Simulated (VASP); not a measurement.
# Sn (Fd-3m) in VASP: settings compared

The runs below take Sn through single point, with LDA, PBE.

Everything below comes from runs of VASP 6.6.1. Logs are shortened: lines on timing, memory, paths and dates and some standing lists are left out, and cuts for length are marked.

## (1) The cell of the first run

It takes space group Fd-3m (No. 227, cubic). The conventional cell has a = 6.540 Å, b = 6.540 Å, c = 6.540 Å, α = 90.00°, β = 90.00°, γ = 90.00°. Within 3.7 Å of Sn (site symmetry -43m) lie 4 Sn at 2.83 Å.

This isn't the form of Sn at room conditions, which is tetragonal (white tin).

## (2) Single point, LDA

Input file INCAR:

```
ALGO     = Normal         # electronic algorithm
EDIFF    = 1E-6           # SCF threshold, eV
ENCUT    = 500            # plane-wave cutoff, eV
GGA      = CA             # functional
GGA_COMPAT= F            
ISIF     = 2              # what is computed and relaxed
ISMEAR   = -1             # smearing method
LASPH    = T              # aspherical terms in the spheres
LCHARG   = F              # write CHGCAR
LREAL    = F              # projectors in reciprocal space
LWAVE    = F              # write WAVECAR
NBANDS   = 21             # bands
NELM     = 120            # most SCF steps
PREC     = Accurate       # precision mode
SIGMA    = 0.05           # smearing width, eV
```

Input file KPOINTS:

```
k-points
0
Gamma
  6 6 6
```

Input file POSCAR:

```
Sn
1.0
    0.0000000000      3.2697510000      3.2697510000
    3.2697510000      0.0000000000      3.2697510000
    3.2697510000      3.2697510000      0.0000000000
Sn
2
Direct
    0.0000000000      0.0000000000      0.0000000000
    0.2500000000      0.2500000000      0.2500000000
```

Potentials or basis: VASP PAW LDA potentials, release 64 (Sn_d).

On the command line:

```bash
$ cat potpaw_LDA.64/Sn_d/POTCAR > POTCAR
$ mpirun -np 1 vasp_std > vasp.out
```

OUTCAR:

```text
EDIFF = 1E-6
   ENCUT = 500
   GGA = CA
   ISIF = 2
   ISMEAR = -1
   LASPH = T
   LREAL = F
   NELM = 120
   PREC = Accurate

 ion  position               nearest neighbor table
   1  0.000  0.000  0.000-   2 2.83   2 2.83   2 2.83   2 2.83
   2  0.250  0.250  0.250-   1 2.83   1 2.83   1 2.83   1 2.83

  LATTYP: Found a face centered cubic cell.
 ALAT       =     6.5395020000

  Lattice vectors:

 A1 = (   0.0000000000,   3.2697510000,   3.2697510000)
 A2 = (   3.2697510000,   0.0000000000,   3.2697510000)
 A3 = (   3.2697510000,   3.2697510000,   0.0000000000)

Analysis of symmetry for initial positions (statically):
=====================================================================
 Subroutine PRICEL returns:
 Original cell was already a primitive cell.

 Routine SETGRP: Setting up the symmetry group for a
 face centered cubic supercell.

 Subroutine GETGRP returns: Found 48 space group operations
 (whereof 24 operations were pure point group operations)
 out of a pool of 48 trial point group operations.

The static configuration has the point symmetry T_d .
 The point group associated with its full space group is O_h .

Analysis of symmetry for dynamics (positions and initial velocities):
=====================================================================
 Subroutine PRICEL returns:
 Original cell was already a primitive cell.

 Routine SETGRP: Setting up the symmetry group for a
 face centered cubic supercell.

 Subroutine GETGRP returns: Found 48 space group operations
 (whereof 24 operations were pure point group operations)
 out of a pool of 48 trial point group operations.

The dynamic configuration has the point symmetry T_d .
 The point group associated with its full space group is O_h .

 Subroutine INISYM returns: Found 48 space group operations
 (whereof 24 operations are pure point group operations),
 and found     1 'primitive' translations

----------------------------------------------------------------------------------------

                                     Primitive cell

  volume of cell :      69.9156

  direct lattice vectors                    reciprocal lattice vectors
     0.000000000  3.269751000  3.269751000    -0.152916843  0.152916843  0.152916843
     3.269751000  0.000000000  3.269751000     0.152916843 -0.152916843  0.152916843
     3.269751000  3.269751000  0.000000000     0.152916843  0.152916843 -0.152916843

  length of vectors
     4.624126210  4.624126210  4.624126210     0.264859741  0.264859741  0.264859741

  position of ions in fractional coordinates (direct lattice)
     0.000000000  0.000000000  0.000000000
     0.250000000  0.250000000  0.250000000

  ion indices of the primitive-cell ions
   primitive index   ion index
                 1           1
                 2           2

----------------------------------------------------------------------------------------

 KPOINTS: k-points

Automatic generation of k-mesh.
 Grid dimensions read from file:
 generate k-points for:    6    6    6

 Generating k-lattice:

  Cartesian coordinates                     Fractional coordinates (reciprocal lattice)
    -0.025486140  0.025486140  0.025486140     0.166666667  0.000000000  0.000000000
     0.025486140 -0.025486140  0.025486140     0.000000000  0.166666667  0.000000000
     0.025486140  0.025486140 -0.025486140     0.000000000  0.000000000  0.166666667

  Length of vectors
     0.044143290  0.044143290  0.044143290

  Shift w.r.t. Gamma in fractional coordinates (k-lattice)
     0.000000000  0.000000000  0.000000000

 Subroutine IBZKPT returns following result:
 ===========================================

 Found     16 irreducible k-points:

 Following reciprocal coordinates:
            Coordinates               Weight
  0.000000  0.000000  0.000000      1.000000
  0.166667  0.000000  0.000000      8.000000
  0.333333  0.000000  0.000000      8.000000
  0.500000  0.000000  0.000000      4.000000
  0.166667  0.166667  0.000000      6.000000
  0.333333  0.166667  0.000000     24.000000
[... 8 lines left out ...]
 -0.333333  0.333333  0.166667     24.000000
 -0.333333  0.500000  0.166667     12.000000
   k-points           NKPTS =     16   k-points in BZ     NKDIM =     16   number of bands    NBANDS=     21
   number of dos      NEDOS =    301   number of ions     NIONS =      2
   total plane-waves  NPLWV =  46656
   dimension x,y,z NGX =    36 NGY =   36 NGZ =   36
   dimension x,y,z NGXF=    72 NGYF=   72 NGZF=   72
   ions per type =               2
   NGX,Y,Z   is equivalent  to a cutoff of  12.94, 12.94, 12.94 a.u.
   NGXF,Y,Z  is equivalent  to a cutoff of  25.89, 25.89, 25.89 a.u.
 SYSTEM =  unknown system
   PREC   = accura    normal or accurate (medium, high low for compatibility)
   ISTART =      0    job   : 0-new  1-cont  2-samecut
   ICHARG =      2    charge: 1-file 2-atom 10-const
   ISPIN  =      1    spin polarized calculation?
   LNONCOLLINEAR =      F non collinear calculations
   LSORBIT =      F    spin-orbit coupling
   LASPH  =      T    aspherical Exc in radial PAW
   ENCUT  =  500.0 eV  36.75 Ry    6.06 a.u.   8.43  8.43  8.43*2*pi/ulx,y,z
   NELM   =    120;   NELMIN=  2; NELMDL= -5     # of ELM steps
   EDIFF  = 0.1E-05   stopping-criterion for ELM
   LREAL  =      F    real-space projection
[... 7 lines left out ...]
   TEBEG  =    0.0;   TEEND  =   0.0 temperature during run
   PSTRESS=    0.0 pullay stress
   NELECT =      28.0000    total number of electrons
   NUPDOWN=      -1.0000    fix difference up-down
   EMIN   =  10.00;   EMAX   =-10.00  energy-range for DOS
   EFERMI =   0.00;   METHOD = LEGACY
   ISMEAR =    -1;   SIGMA  =   0.05  broadening in eV -4-tet -1-fermi 0-gaus
   EFERMI_NEDOS =   21; number of points for ismear=-14 and -15
   IALGO  =     38    algorithm
   IMIX   =      4    mixing-type and parameters
     AMIX     =   0.40;   BMIX     =  1.00
     AMIX_MAG =   1.60;   BMIX_MAG =  1.00
  volume/ion in A,a.u.               =      34.96       235.91
  Fermi-wavevector in a.u.,A,eV,Ry     =   1.206710  2.280351 19.812103  1.456148
  Thomas-Fermi vector in A             =   2.342369
   LORBIT       =      0    0 simple, 1 ext, 2 COOP (PROOUT), +10 PAW based schemes
   GGA     = CA    functional components
   LHFCALC =     F    Hartree Fock is set to
   AEXX    =    0.0000 exact exchange contribution
   IVDW    =     0    specifies the selected vdW correction
   LEPSILON=     F    determine dielectric tensor
   LRPA    =     F    only Hartree local field effects (RPA)
 non-spin polarized calculation
  energy-cutoff  :      500.00
  volume of cell :       69.92
 maximum number of plane-waves:      1807
 NGX is ok and might be reduce to    36

 number of electron      27.9999986 magnetization

 Free energy of the ion-electron system (eV)
  ---------------------------------------------------
  ext. energy  EPLUGINS =         0.00000000
  ---------------------------------------------------
  free energy    TOTEN  =        -8.90038618 eV

  energy without entropy =       -8.89776811  energy(sigma->0) =       -8.89907714

 E-fermi :   4.9868     XC(G=0):  -9.0920

 val. band max:        4.9852487396   @ k =   0.5000   0.0000   0.0000
 cond. band min:       5.1576025730   @ k =   0.3333   0.0000   0.0000
 fundamental gap:      0.1723538334
 Fermi energy:         4.9868488748

 k-point     1 :       0.0000    0.0000    0.0000
  band No.  band energies     occupation
      1     -16.4346      2.00000
      2     -16.4346      2.00000
      3     -16.4346      2.00000
      4     -16.3765      2.00000
      5     -16.3765      2.00000
      6     -16.0828      2.00000
[... 13 lines left out ...]
     20      13.1112      0.00000
     21      13.1112      0.00000

 k-point     2 :       0.1667    0.0000    0.0000
  band No.  band energies     occupation
      1     -16.4499      2.00000
      2     -16.4499      2.00000
      3     -16.4284      2.00000
      4     -16.3543      2.00000
      5     -16.3543      2.00000
      6     -16.1120      2.00000
[... 13 lines left out ...]
     20      12.0359      0.00000
     21      12.0359      0.00000

 k-point     3 :       0.3333    0.0000    0.0000
  band No.  band energies     occupation
      1     -16.4648      2.00000
      2     -16.4648      2.00000
      3     -16.4155      2.00000
      4     -16.3275      2.00000
      5     -16.3275      2.00000
      6     -16.1345      2.00000
[... 13 lines left out ...]
     20      12.4305      0.00000
     21      12.4305      0.00000

 k-point     4 :       0.5000    0.0000    0.0000
  band No.  band energies     occupation
      1     -16.4691      2.00000
      2     -16.4691      2.00000
      3     -16.4086      2.00000
      4     -16.3190      2.00000
      5     -16.3190      2.00000
      6     -16.1406      2.00000
[... 13 lines left out ...]
     20      13.7039      0.00000
     21      13.8275      0.00000

 k-point     5 :       0.1667    0.1667    0.0000
  band No.  band energies     occupation
      1     -16.4484      2.00000
      2     -16.4484      2.00000
      3     -16.4424      2.00000
      4     -16.3559      2.00000
      5     -16.3288      2.00000
      6     -16.1560      2.00000
[... 13 lines left out ...]
     20      11.5436      0.00000
     21      13.4162      0.00000
[... 190 lines left out ...]
     20      14.1496      0.00000
     21      15.4523      0.00000

 k-point    14 :       0.5000    0.3333    0.1667
  band No.  band energies     occupation
      1     -16.4892      2.00000
      2     -16.4837      2.00000
      3     -16.3772      2.00000
      4     -16.3002      2.00000
      5     -16.2561      2.00000
      6     -16.2295      2.00000
[... 13 lines left out ...]
     20      13.0312      0.00000
     21      14.7374      0.00000

 k-point    15 :      -0.3333    0.3333    0.1667
  band No.  band energies     occupation
      1     -16.5022      2.00000
      2     -16.4883      2.00000
      3     -16.3460      2.00000
      4     -16.2751      2.00000
      5     -16.2471      2.00000
      6     -16.2344      2.00000
[... 13 lines left out ...]
     20      14.3397      0.00000
     21      14.7154      0.00000

 k-point    16 :      -0.3333    0.5000    0.1667
  band No.  band energies     occupation
      1     -16.4964      2.00000
      2     -16.4964      2.00000
      3     -16.3160      2.00000
      4     -16.3160      2.00000
      5     -16.2281      2.00000
      6     -16.2281      2.00000
[... 13 lines left out ...]
     20      13.9831      0.00000
     21      15.2413      0.00000

------------------------ aborting loop because EDIFF is reached ----------------------------------------

  FORCE on cell =-STRESS in cart. coord.  units (eV):
  Direction    XX          YY          ZZ          XY          YZ          ZX
  --------------------------------------------------------------------------------------
  -------------------------------------------------------------------------------------
  Total       -0.5203548     -0.5203548     -0.5203548     -0.0000000     -0.0000000     -0.0000000
  in kB      -11.9243891    -11.9243891    -11.9243891     -0.0000000     -0.0000000     -0.0000000
  external PRESSURE =     -11.9243891 kB  Pullay stress =       0.0000000 kB

 VOLUME and BASIS-vectors are now :
 -----------------------------------------------------------------------------
  energy-cutoff  :      500.00
  volume of cell :       69.92
      direct lattice vectors                 reciprocal lattice vectors
     0.000000000  3.269751000  3.269751000    -0.152916843  0.152916843  0.152916843
     3.269751000  0.000000000  3.269751000     0.152916843 -0.152916843  0.152916843
     3.269751000  3.269751000  0.000000000     0.152916843  0.152916843 -0.152916843

 POSITION                                       TOTAL-FORCE (eV/Angst)
 -----------------------------------------------------------------------------------
      0.00000      0.00000      0.00000        -0.000000     -0.000000     -0.000000
      1.63488      1.63488      1.63488         0.000000      0.000000      0.000000
 -----------------------------------------------------------------------------------
    total drift:                                0.000000      0.000000      0.000000

  FREE ENERGIE OF THE ION-ELECTRON SYSTEM (eV)
  ---------------------------------------------------
  free  energy   TOTEN  =        -8.9003861816 eV

  energy  without entropy=       -8.8977681072  energy(sigma->0) =       -8.89907714
```

Wall time 19 s (1 thread of Intel Xeon 8259CL, shared host); peak memory 0.17 GiB.

Results:

- Free energy: -8.9004 eV
- Pressure: -1.2 GPa
- Band gap on the k mesh: zero (bands 14 and 15 overlap by 0.23 eV)

Caveat: spin-orbit coupling is left out, which moves the levels of the heavy elements.

## (3) Single point, PBE

Input file INCAR:

```
PREC     = Accurate       # precision mode
ENCUT    = 500            # plane-wave cutoff, eV
EDIFF    = 1E-6           # SCF threshold, eV
ISMEAR   = -1             # smearing method
SIGMA    = 0.05           # smearing width, eV
LREAL    = F              # projectors in reciprocal space
LASPH    = T              # aspherical terms in the spheres
NELM     = 120            # most SCF steps
ALGO     = Normal         # electronic algorithm
ISIF     = 2              # what is computed and relaxed
LWAVE    = F              # write WAVECAR
LCHARG   = F              # write CHGCAR
GGA      = PE             # functional
NBANDS   = 21             # bands
GGA_COMPAT= F
```

Input file KPOINTS:

```
Automatic mesh
0
Gamma
  6 6 6
```

POSCAR is that of step 2.

Potentials or basis: VASP PAW PBE potentials, release 64 (Sn_d).

On the command line:

```bash
$ cat potpaw_PBE.64/Sn_d/POTCAR > POTCAR
$ mpirun -np 1 vasp_std > vasp.out
```

It took 24 s on 1 thread of Intel Xeon 8259CL, shared host; peak memory 0.2 GiB.

The run converged. Its results:

```yaml
Free_energy: -7.6365 eV
Pressure: 2.2 GPa
Band_gap_on_the_k_mesh: zero (bands 14 and 15 overlap by 0.14 eV)
```

Levels at points of the mesh, in eV from the Fermi level:
```
           k point  band 10  band 11  band 12  band 13  band 14  band 15  band 16  band 17  band 18  band 19
(0.00, 0.00, 0.00)   -21.22   -10.39    -0.73     0.15     0.15     0.15     2.22     2.22     2.22     5.07
(0.50, 0.00, 0.00)   -21.17    -8.81    -6.14    -1.02    -1.02     0.01     3.29     3.29     5.73     8.49
(0.50, 0.50, 0.00)   -21.15    -7.37    -7.37    -2.32    -2.32     0.91     0.91     7.64     7.64     9.22
```

Caveat: spin-orbit coupling is left out, which moves the levels of the heavy elements.

The gap in the log of VASP goes by the Fermi energy; the results here count the filled bands.